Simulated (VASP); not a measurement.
# VZn2As2O8 (P-1) in VASP: single point with r2SCAN

Aim: the single point of VZn2As2O8 with r2SCAN.

Everything below comes from runs of VASP 6.6.1. Logs are shortened: lines on timing, memory, paths and dates and some standing lists are left out, and cuts for length are marked.

## (1) The cell of the first run

The typed cell holds 13 atoms: a = 5.148 Å, b = 6.827 Å, c = 5.360 Å, α = 111.00°, β = 112.50°, γ = 86.00°.

## (2) Single point, r2SCAN

Input file POSCAR:

```
VZn2As2O8
1.0
    5.1478384500      0.0000000000      0.0000000000
    0.4762106900      6.8100753800      0.0000000000
   -2.0512672200     -1.7821839900      4.6204025800
Zn V As O
2 1 2 8
Direct
    0.2332000000      0.1855000000      0.7420000000
    0.7668000000      0.8145000000      0.2580000000
    0.5000000000      0.5000000000      0.5000000000
    0.8607000000      0.2785000000      0.1360000000
    0.1393000000      0.7215000000      0.8640000000
    0.1800000000      0.3420000000      0.1230000000
    0.8200000000      0.6580000000      0.8770000000
    0.8920000000      0.1160000000      0.3390000000
    0.1080000000      0.8840000000      0.6610000000
    0.6500000000      0.1630000000      0.7550000000
    0.3500000000      0.8370000000      0.2450000000
    0.7480000000      0.5270000000      0.2830000000
    0.2520000000      0.4730000000      0.7170000000
```

Input file INCAR.step1:

```
SYSTEM = VZn2As2O8
PREC = Accurate ; ENCUT = 520
ISMEAR = 0 ; SIGMA = 0.0859
LREAL = .False. ; LASPH = .True.
NELM = 80 ; NBANDS = 60
GGA = PE ; ALGO = Normal
EDIFF = 1E-4 ; LWAVE = .True.
LCHARG = .False.
```

Input file INCAR.step2:

```
SYSTEM = VZn2As2O8
PREC = Accurate ; ENCUT = 520
EDIFF = 1E-7 ; ISMEAR = 0
SIGMA = 0.0859 ; LREAL = .False.
LASPH = .True. ; NELM = 80
ALGO = Normal ; ISIF = 2
LWAVE = .False. ; LCHARG = .False.
METAGGA = R2SCAN ; LMIXTAU = .True.
NBANDS = 60 ; ISTART = 1
```

Input file KPOINTS:

```
Automatic mesh
0
Gamma
  4 3 4
  0 0 0.5
```

Potentials or basis: VASP PAW PBE potentials, release 64 (Zn, V_sv, As, O).

The run is started by

```console
cat potpaw_PBE.64/Zn/POTCAR potpaw_PBE.64/V_sv/POTCAR potpaw_PBE.64/As/POTCAR potpaw_PBE.64/O/POTCAR > POTCAR
cp INCAR.step1 INCAR
mpirun -np 1 vasp_std > vasp.out
cp INCAR.step2 INCAR
mpirun -np 1 vasp_std > vasp.out
```

OUTCAR:

```text
SYSTEM = VZn2As2O8
   PREC = Accurate
   ENCUT = 520
   EDIFF = 1E-7
   ISMEAR = 0
   LREAL = .False.
   LASPH = .True.
   NELM = 80
   ISIF = 2
   METAGGA = R2SCAN
   ISTART = 1

 ion  position               nearest neighbor table
   1  0.233  0.185  0.742-  13 2.03   9 2.04   6 2.05   8 2.11  10 2.12
   2  0.767  0.815  0.258-  12 2.03   8 2.04   7 2.05   9 2.11  11 2.12
   3  0.500  0.500  0.500-   6 2.02   7 2.02  12 2.08  13 2.08
   4  0.861  0.279  0.136-  12 1.76   6 1.76   8 1.77  10 1.80
   5  0.139  0.721  0.864-  13 1.76   7 1.76   9 1.77  11 1.80
   6  0.180  0.342  0.123-   4 1.76   3 2.02   1 2.05
   7  0.820  0.658  0.877-   5 1.76   3 2.02   2 2.05
   8  0.892  0.116  0.339-   4 1.77   2 2.04   1 2.11
   9  0.108  0.884  0.661-   5 1.77   1 2.04   2 2.11
  10  0.650  0.163  0.755-   4 1.80   1 2.12
  11  0.350  0.837  0.245-   5 1.80   2 2.12
  12  0.748  0.527  0.283-   4 1.76   2 2.03   3 2.08
  13  0.252  0.473  0.717-   5 1.76   1 2.03   3 2.08

  LATTYP: Found a triclinic cell.
 ALAT       =    13.1496394948
 B/A-ratio  =     1.0116670598
 C/A-ratio  =     1.0496296709
 COS(alpha) =     0.0005946293
 COS(beta)  =     0.5537477290
 COS(gamma) =     0.8303066714

  Lattice vectors:

 A1 = (   8.7741622000,  -3.2457074000,  -9.2408051600)
 A2 = (  12.3469441200,   1.7821839900,  -4.6204025800)
 A3 = (  -1.9977253900, -10.0557827800,  -9.2408051600)

Analysis of symmetry for initial positions (statically):
=====================================================================
 Subroutine PRICEL returns:
 Original cell was already a primitive cell.

 Routine SETGRP: Setting up the symmetry group for a
 triclinic supercell.

 Subroutine GETGRP returns: Found  2 space group operations
 (whereof  2 operations were pure point group operations)
 out of a pool of  2 trial point group operations.

The static configuration has the point symmetry S_2 .

Analysis of symmetry for dynamics (positions and initial velocities):
=====================================================================
 Subroutine PRICEL returns:
 Original cell was already a primitive cell.

 Routine SETGRP: Setting up the symmetry group for a
 triclinic supercell.

 Subroutine GETGRP returns: Found  2 space group operations
 (whereof  2 operations were pure point group operations)
 out of a pool of  2 trial point group operations.

The dynamic configuration has the point symmetry S_2 .

 Subroutine INISYM returns: Found  2 space group operations
 (whereof  2 operations are pure point group operations),
 and found     1 'primitive' translations

----------------------------------------------------------------------------------------

                                     Primitive cell

  volume of cell :     161.9782

  direct lattice vectors                    reciprocal lattice vectors
     5.147838450  0.000000000  0.000000000     0.194256290 -0.013583832  0.081002178
     0.476210690  6.810075380  0.000000000     0.000000000  0.146841253  0.056639681
    -2.051267220 -1.782183990  4.620402580     0.000000000  0.000000000  0.216431357

  length of vectors
     5.147838450  6.826705157  5.360223595     0.210906092  0.157386172  0.216431357

  position of ions in fractional coordinates (direct lattice)
     0.233200000  0.185500000  0.742000000
     0.766800000  0.814500000  0.258000000
     0.500000000  0.500000000  0.500000000
     0.860700000  0.278500000  0.136000000
     0.139300000  0.721500000  0.864000000
     0.180000000  0.342000000  0.123000000
     0.820000000  0.658000000  0.877000000
     0.892000000  0.116000000  0.339000000
     0.108000000  0.884000000  0.661000000
     0.650000000  0.163000000  0.755000000
     0.350000000  0.837000000  0.245000000
     0.748000000  0.527000000  0.283000000
     0.252000000  0.473000000  0.717000000

  ion indices of the primitive-cell ions
   primitive index   ion index
                 1           1
                 2           2
                 3           3
                 4           4
                 5           5
                 6           6
                 7           7
                 8           8
                 9           9
                10          10
                11          11
                12          12
                13          13

----------------------------------------------------------------------------------------

 KPOINTS: Automatic mesh

Automatic generation of k-mesh.
 Grid dimensions read from file:
 generate k-points for:    4    3    4

 Generating k-lattice:

  Cartesian coordinates                     Fractional coordinates (reciprocal lattice)
     0.048564073 -0.003395958  0.020250544     0.250000000  0.000000000  0.000000000
     0.000000000  0.048947084  0.018879894     0.000000000  0.333333333  0.000000000
     0.000000000  0.000000000  0.054107839     0.000000000  0.000000000  0.250000000

  Length of vectors
     0.052726523  0.052462057  0.054107839

  Shift w.r.t. Gamma in fractional coordinates (k-lattice)
     0.000000000  0.000000000  0.500000000

 Subroutine IBZKPT returns following result:
 ===========================================

 Found     24 irreducible k-points:

 Following reciprocal coordinates:
            Coordinates               Weight
  0.000000  0.000000  0.125000      2.000000
  0.250000  0.000000  0.125000      2.000000
  0.500000  0.000000  0.125000      2.000000
 -0.250000  0.000000  0.125000      2.000000
  0.000000  0.333333  0.125000      2.000000
  0.250000  0.333333  0.125000      2.000000
[... 16 lines left out ...]
  0.500000 -0.333333  0.375000      2.000000
 -0.250000 -0.333333  0.375000      2.000000
   k-points           NKPTS =     24   k-points in BZ     NKDIM =     24   number of bands    NBANDS=     60
   number of dos      NEDOS =    301   number of ions     NIONS =     13
   total plane-waves  NPLWV =  86400
   dimension x,y,z NGX =    40 NGY =   54 NGZ =   40
   dimension x,y,z NGXF=    80 NGYF=  108 NGZF=   80
   ions per type =               2   1   2   8
   NGX,Y,Z   is equivalent  to a cutoff of  12.92, 13.15, 12.41 a.u.
   NGXF,Y,Z  is equivalent  to a cutoff of  25.84, 26.30, 24.81 a.u.
 SYSTEM =  VZn2As2O8
   PREC   = accura    normal or accurate (medium, high low for compatibility)
   ISTART =      1    job   : 0-new  1-cont  2-samecut
   ICHARG =      0    charge: 1-file 2-atom 10-const
   ISPIN  =      1    spin polarized calculation?
   LNONCOLLINEAR =      F non collinear calculations
   LSORBIT =      F    spin-orbit coupling
   LASPH  =      T    aspherical Exc in radial PAW
   ENCUT  =  520.0 eV  38.22 Ry    6.18 a.u.   9.57 12.69  9.97*2*pi/ulx,y,z
   NELM   =     80;   NELMIN=  2; NELMDL=  0     # of ELM steps
   EDIFF  = 0.1E-06   stopping-criterion for ELM
   LREAL  =      F    real-space projection
   EDIFFG = 0.1E-05   stopping-criterion for IOM
   NSW    =      0    number of steps for IOM
   IBRION =     -1    ionic relax: 0-MD 1-quasi-New 2-CG
   NFREE  =      0    steps in history (QN), initial steepest desc. (CG)
   ISIF   =      2    stress and relaxation
   ISYM   =      2    0-nonsym 1-usesym 2-fastsym
   POTIM  = 0.5000    time-step for ionic-motion
   TEBEG  =    0.0;   TEEND  =   0.0 temperature during run
   PSTRESS=    0.0 pullay stress
   NELECT =      95.0000    total number of electrons
   NUPDOWN=      -1.0000    fix difference up-down
   EMIN   =  10.00;   EMAX   =-10.00  energy-range for DOS
   EFERMI =   0.00;   METHOD = LEGACY
   ISMEAR =     0;   SIGMA  =   0.09  broadening in eV -4-tet -1-fermi 0-gaus
   EFERMI_NEDOS =   21; number of points for ismear=-14 and -15
   IALGO  =     38    algorithm
   IMIX   =      4    mixing-type and parameters
     AMIX     =   0.40;   BMIX     =  1.00
     AMIX_MAG =   1.60;   BMIX_MAG =  1.00
  volume/ion in A,a.u.               =      12.46        84.08
  Fermi-wavevector in a.u.,A,eV,Ry     =   1.370347  2.589580 25.549704  1.877850
  Thomas-Fermi vector in A             =   2.496141
   LORBIT       =      0    0 simple, 1 ext, 2 COOP (PROOUT), +10 PAW based schemes
   METAGGA = R2SCAN    functional components
   LHFCALC =     F    Hartree Fock is set to
   AEXX    =    0.0000 exact exchange contribution
   IVDW    =     0    specifies the selected vdW correction
   LEPSILON=     F    determine dielectric tensor
   LRPA    =     F    only Hartree local field effects (RPA)
 non-spin polarized calculation
 Gauss-broadening in eV      SIGMA  =   0.09
  energy-cutoff  :      520.00
  volume of cell :      161.98
 maximum number of plane-waves:      4388
 NGX is ok and might be reduce to    40
   NGX = 19   NGY = 25   NGZ = 19

 number of electron      95.0000012 magnetization

 Free energy of the ion-electron system (eV)
  ---------------------------------------------------
  ext. energy  EPLUGINS =         0.00000000
  ---------------------------------------------------
  free energy    TOTEN  =      -126.28490814 eV

  energy without entropy =     -126.24188215  energy(sigma->0) =     -126.26339515

 E-fermi :   4.4284     XC(G=0): -10.9950

 val. band max:        4.4265881244   @ k =   0.2500   0.0000   0.1250
 cond. band min:       4.4312098893   @ k =  -0.2500   0.3333   0.1250
 fundamental gap:      0.0046217649
 Fermi energy:         4.4283862950

 k-point     1 :       0.0000    0.0000    0.1250
  band No.  band energies     occupation
      1     -63.1933      2.00000
      2     -36.3900      2.00000
      3     -35.9122      2.00000
      4     -35.5659      2.00000
      5     -19.1563      2.00000
      6     -18.4342      2.00000
[... 51 lines left out ...]
     58       9.4710      0.00000
     59       9.9914      0.00000

 k-point     2 :       0.2500    0.0000    0.1250
  band No.  band energies     occupation
      1     -63.1933      2.00000
      2     -36.3901      2.00000
      3     -35.9123      2.00000
      4     -35.5660      2.00000
      5     -19.0141      2.00000
      6     -18.4830      2.00000
[... 51 lines left out ...]
     58       9.4065      0.00000
     59       9.7701      0.00000

 k-point     3 :       0.5000    0.0000    0.1250
  band No.  band energies     occupation
      1     -63.1933      2.00000
      2     -36.3901      2.00000
      3     -35.9124      2.00000
      4     -35.5661      2.00000
      5     -18.9120      2.00000
      6     -18.4928      2.00000
[... 1237 lines left out ...]
      4     -35.5661      2.00000
      5     -18.8082      2.00000
      6     -18.5672      2.00000
[... 51 lines left out ...]
     58       9.4266      0.00000
     59       9.9541      0.00000

 k-point    24 :      -0.2500   -0.3333    0.3750
  band No.  band energies     occupation
      1     -63.1933      2.00000
      2     -36.3901      2.00000
      3     -35.9124      2.00000
      4     -35.5660      2.00000
      5     -18.9304      2.00000
      6     -18.5367      2.00000
[... 51 lines left out ...]
     58       9.5259      0.00000
     59       9.8883      0.00000
 [bands above 59 left out]

------------------------ aborting loop because EDIFF is reached ----------------------------------------

  FORCE on cell =-STRESS in cart. coord.  units (eV):
  Direction    XX          YY          ZZ          XY          YZ          ZX
  --------------------------------------------------------------------------------------
  -------------------------------------------------------------------------------------
  Total       -4.1422093     -8.3029959    -13.1377973     -1.3490280      2.3366437      0.0903955
  in kB      -40.9718877    -82.1275294   -129.9500628    -13.3436582     23.1124735      0.8941297
  external PRESSURE =     -84.3498267 kB  Pullay stress =       0.0000000 kB

 VOLUME and BASIS-vectors are now :
 -----------------------------------------------------------------------------
  energy-cutoff  :      520.00
  volume of cell :      161.98
      direct lattice vectors                 reciprocal lattice vectors
     5.147838450  0.000000000  0.000000000     0.194256290 -0.013583832  0.081002178
     0.476210690  6.810075380  0.000000000     0.000000000  0.146841253  0.056639681
    -2.051267220 -1.782183990  4.620402580     0.000000000  0.000000000  0.216431357

 POSITION                                       TOTAL-FORCE (eV/Angst)
 -----------------------------------------------------------------------------------
     -0.23323     -0.05911      3.42834         0.310520     -0.428669     -0.508978
      3.80601      5.08700      1.19206        -0.310520      0.428669      0.508978
      1.78639      2.51395      2.31020        -0.000000     -0.000000      0.000000
      4.28440      1.65423      0.62837        -0.321882     -0.431272     -1.915094
     -0.71161      3.37366      3.99203         0.321882      0.431272      1.915094
      0.83717      2.10984      0.56831         0.250877     -0.367695      1.240587
      2.73561      2.91805      4.05209        -0.250877      0.367695     -1.240587
      3.95173      0.18581      1.56632         0.516295      1.258274     -0.851506
     -0.37895      4.84208      3.05409        -0.516295     -1.258274      0.851506
      1.87501     -0.23551      3.48840        -0.854967      0.386234      2.691472
      1.69777      5.26340      1.13200         0.854967     -0.386234     -2.691472
      3.52104      3.08455      1.30757        -0.764216     -1.567321      0.381347
      0.05174      1.94334      3.31283         0.764216      1.567321     -0.381347
 -----------------------------------------------------------------------------------
    total drift:                               -0.000000      0.000000      0.000000

  FREE ENERGIE OF THE ION-ELECTRON SYSTEM (eV)
  ---------------------------------------------------
  free  energy   TOTEN  =      -126.2849081431 eV

  energy  without entropy=     -126.2418821543  energy(sigma->0) =     -126.26339515
```

It took 66 min on 1 thread of Intel Xeon Platinum 8259CL at 2.50GHz (Skylake/Cascade Lake), shared host; peak memory 0.46 GiB.

Results:

| Item | Value |
| --- | --- |
| Free energy | -126.2849 eV |
| Pressure | -8.4 GPa |
| Largest force | 2.850 eV/Å |
| Band gap on the k mesh | zero (an odd number of electrons rules out a gap without spin polarisation) |

Forces in eV/Å, atoms in the order of the input:
```
Zn   0.311 -0.429 -0.509
Zn  -0.311  0.429  0.509
V    0.000  0.000  0.000
As  -0.322 -0.431 -1.915
As   0.322  0.431  1.915
O    0.251 -0.368  1.241
O   -0.251  0.368 -1.241
O    0.516  1.258 -0.852
O   -0.516 -1.258  0.852
O   -0.855  0.386  2.691
O    0.855 -0.386 -2.691
O   -0.764 -1.567  0.381
O    0.764  1.567 -0.381
```

Stress tensor (GPa, compression positive):
```
 -4.10  -1.33   0.09
 -1.33  -8.21   2.31
  0.09   2.31 -13.00
```

Caveat: the stress differs along the axes, from -13 to -4 GPa; the PAW data sets were made with another functional, which shifts forces and pressure a little; an odd number of electrons without spin polarisation forces a metal; a magnetic or distorted state may lie lower; the run has no spin polarisation; semilocal functionals often make such compounds metallic where correlation or magnetic order opens a gap, which also shifts bond lengths.
